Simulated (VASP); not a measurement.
Input of a VASP 6.6.1 run:

Contents of INCAR:

```
SYSTEM = CsCl
PREC = Accurate
ENCUT = 500
EDIFF = 1E-6
ISMEAR = -1
SIGMA = 0.1
LREAL = .False.
LASPH = .True.
NELM = 120
ALGO = Normal
ISIF = 2
LWAVE = .False.
LCHARG = .False.
GGA = PE
NBANDS = 15
GGA_COMPAT = .False.
```

KPOINTS

```
regular mesh
0
Gamma
  8 8 8
  0 0 0
```

The input POSCAR:

```
CsCl
1.0
    4.2000000000      0.0000000000      0.0000000000
    0.0000000000      4.2000000000      0.0000000000
    0.0000000000      0.0000000000      4.2000000000
Cs Cl
1 1
Direct
    0.0000000000      0.0000000000      0.0000000000
    0.5000000000      0.5000000000      0.5000000000
```

Potentials or basis: VASP PAW PBE potentials, release 64 (Cs_sv, Cl).

Run with:

```sh
$ cat potpaw_PBE.64/Cs_sv/POTCAR potpaw_PBE.64/Cl/POTCAR > POTCAR
$ mpirun -np 1 vasp_std > vasp.out
```

Question: What does it give for the band gap on the k mesh?

Answer: 5.02 eV.

Question: Predict the pressure.

Answer: 0.1 GPa.

Caveat: spin-orbit coupling is left out, which moves the levels of the heavy elements. A k mesh can miss the band edges.

Cost: a run of the PBE single point behind this (2 atoms in its input) took 8.7 s of wall time on one MPI rank of Intel Xeon 6975P-C (Granite Rapids). The host was shared with other jobs, which can slow a run.
